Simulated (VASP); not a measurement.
# ZnSe (F-43m) in VASP: further runs, part 2 of 2

VASP 6.6.1.

## (3) Relaxation of cell and atoms, PBE+D3(BJ)

This run uses another cell than the first one, of 22.72 Å³/atom.

Contents of INCAR:

```
PREC = Accurate
ENCUT = 500
EDIFF = 1E-7
ISMEAR = 0
SIGMA = 0.02
LREAL = False
LASPH = True
NELM = 120
ALGO = Normal
ISIF = 3
LWAVE = False
LCHARG = False
GGA = PE
IVDW = 12
IBRION = 2
NSW = 70
EDIFFG = -0.02
GGA_COMPAT = False
NELMIN = 4
```

Contents of KPOINTS:

```
regular mesh
0
Gamma
  8 8 8
```

Contents of POSCAR:

```
ZnSe
1.0
    0.0000000000      2.8324425200      2.8324425200
    2.8324425200      0.0000000000      2.8324425200
    2.8324425200      2.8324425200      0.0000000000
Zn Se
1 1
Direct
    0.0000000000      0.0000000000      0.0000000000
    0.7500000000      0.7500000000      0.7500000000
```

Potentials or basis: VASP PAW PBE potentials, release 64 (Zn, Se).

Launch:

```console
$ cat potpaw_PBE.64/Zn/POTCAR potpaw_PBE.64/Se/POTCAR > POTCAR
$ mpirun -np 1 vasp_std > vasp.out
```

OUTCAR:

```text
PREC = Accurate
   ENCUT = 500
   EDIFF = 1E-7
   ISMEAR = 0
   LREAL = False
   LASPH = True
   NELM = 120
   ISIF = 3
   GGA = PE
   IVDW = 12
   IBRION = 2
   NSW = 70
   EDIFFG = -0.02
   NELMIN = 4
 IVDW          = 12

 ion  position               nearest neighbor table
   1  0.000  0.000  0.000-   2 2.45   2 2.45   2 2.45   2 2.45
   2  0.750  0.750  0.750-   1 2.45   1 2.45   1 2.45   1 2.45

  LATTYP: Found a face centered cubic cell.
 ALAT       =     5.6648850400

  Lattice vectors:

 A1 = (   0.0000000000,   2.8324425200,   2.8324425200)
 A2 = (   2.8324425200,   0.0000000000,   2.8324425200)
 A3 = (   2.8324425200,   2.8324425200,   0.0000000000)

Analysis of symmetry for initial positions (statically):
=====================================================================
 Subroutine PRICEL returns:
 Original cell was already a primitive cell.

 Routine SETGRP: Setting up the symmetry group for a
 face centered cubic supercell.

 Subroutine GETGRP returns: Found 24 space group operations
 (whereof 24 operations were pure point group operations)
 out of a pool of 48 trial point group operations.

The static configuration has the point symmetry T_d .

Analysis of symmetry for dynamics (positions and initial velocities):
=====================================================================
 Subroutine PRICEL returns:
 Original cell was already a primitive cell.

 Routine SETGRP: Setting up the symmetry group for a
 face centered cubic supercell.

 Subroutine GETGRP returns: Found 24 space group operations
 (whereof 24 operations were pure point group operations)
 out of a pool of 48 trial point group operations.

The dynamic configuration has the point symmetry T_d .

 Subroutine INISYM returns: Found 24 space group operations
 (whereof 24 operations are pure point group operations),
 and found     1 'primitive' translations

[... 123 lines left out ...]
   LEPSILON=     F    determine dielectric tensor
   LRPA    =     F    only Hartree local field effects (RPA)
 conjugate gradient relaxation of ions
 non-spin polarized calculation
 Gauss-broadening in eV      SIGMA  =   0.02
  energy-cutoff  :      500.00
  volume of cell :       45.45
 maximum number of plane-waves:      1174
 NGX is ok and might be reduce to    30

 number of electron      18.0000011 magnetization

 Free energy of the ion-electron system (eV)
  ---------------------------------------------------
  ext. energy  EPLUGINS =         0.00000000
  ---------------------------------------------------
  free energy    TOTEN  =        -6.01902981 eV

  energy without entropy =       -6.01902981  energy(sigma->0) =       -6.01902981

 E-fermi :   1.7216     XC(G=0):  -9.3282

 val. band max:        1.6255680736   @ k =   0.0000   0.0000   0.0000
 cond. band min:       2.9216464376   @ k =   0.0000   0.0000   0.0000
 fundamental gap:      1.2960783640
 Fermi energy:         1.7216216128

 k-point     1 :       0.0000    0.0000    0.0000
  band No.  band energies     occupation
      1     -11.6428      2.00000
      2      -4.9258      2.00000
      3      -4.9258      2.00000
      4      -4.9258      2.00000
      5      -4.5547      2.00000
      6      -4.5547      2.00000
      7       1.6256      2.00000
      8       1.6256      2.00000
      9       1.6256      2.00000
     10       2.9216      0.00000
     11       7.4256      0.00000
     12       7.4256      0.00000
     13       7.4256      0.00000
[... 354 lines left out ...]
  band No.  band energies     occupation
      1     -10.7192      2.00000
      2      -4.8221      2.00000
      3      -4.7846      2.00000
      4      -4.5868      2.00000
      5      -4.5477      2.00000
      6      -4.3449      2.00000
      7      -3.2756      2.00000
      8      -0.7886      2.00000
      9       0.1576      2.00000
     10       5.8582      0.00000
     11       7.1726      0.00000
     12       9.0384      0.00000
     13      10.3009      0.00000

 [... further k-points ...]

------------------------ aborting loop because EDIFF is reached ----------------------------------------

 Edisp (eV)   -0.64558

 E8    (eV) :    -0.2699

  FORCE on cell =-STRESS in cart. coord.  units (eV):
  Direction    XX          YY          ZZ          XY          YZ          ZX
  --------------------------------------------------------------------------------------
  -------------------------------------------------------------------------------------
  Total      -0.02271    -0.02271    -0.02271    -0.00000     0.00000     0.00000
  in kB      -0.80051    -0.80051    -0.80051    -0.00000     0.00000     0.00000
  external pressure =       -0.80 kB  Pullay stress =        0.00 kB

 VOLUME and BASIS-vectors are now :
 -----------------------------------------------------------------------------
  energy-cutoff  :      500.00
  volume of cell :       45.45
      direct lattice vectors                 reciprocal lattice vectors
     0.000000000  2.832442520  2.832442520    -0.176526089  0.176526089  0.176526089
     2.832442520  0.000000000  2.832442520     0.176526089 -0.176526089  0.176526089
     2.832442520  2.832442520  0.000000000     0.176526089  0.176526089 -0.176526089

 POSITION                                       TOTAL-FORCE (eV/Angst)
 -----------------------------------------------------------------------------------
      0.00000      0.00000      0.00000         0.000000      0.000000      0.000000
      4.24866      4.24866      4.24866        -0.000000     -0.000000     -0.000000
 -----------------------------------------------------------------------------------
    total drift:                                0.000000      0.000000      0.000000

  FREE ENERGIE OF THE ION-ELECTRON SYSTEM (eV)
  ---------------------------------------------------
  free  energy   TOTEN  =        -6.6646053999 eV

  energy  without entropy=       -6.6646053999  energy(sigma->0) =       -6.66460540

 reached required accuracy - stopping structural energy minimisation
```

Wall time 14 s (1 thread of Intel Xeon Platinum 8375C at 2.90GHz (Ice Lake), shared host); peak memory 0.18 GiB.

What came out:

```yaml
Free_energy: -6.6646 eV
Pressure_after_relaxing: -0.1 GPa
Band_gap_on_the_k_mesh: 1.30 eV
Dispersion_energy_per_atom: -0.323 eV
```

Final structure:
```
CELL_PARAMETERS angstrom
0.00000 2.83244 2.83244
2.83244 0.00000 2.83244
2.83244 2.83244 0.00000
ATOMIC_POSITIONS crystal
Zn 0.00000 0.00000 0.00000
Se 0.75000 0.75000 0.75000
```

Levels at points of the mesh, in eV from the valence-band top:
```csv
k point,band 5,band 6,band 7,band 8,band 9,band 10,band 11,band 12,band 13
"(0.00, 0.00, 0.00)",-6.18,-6.18,0.00,0.00,0.00,1.30,5.80,5.80,5.80
"(0.50, 0.00, 0.00)",-6.16,-6.02,-5.24,-0.87,-0.87,2.55,6.38,6.38,8.58
"(0.50, 0.50, 0.00)",-6.13,-6.00,-4.76,-2.19,-2.19,2.98,3.46,10.75,11.26
```

Caveat: the relaxation stopped at its first step, so nothing moved.
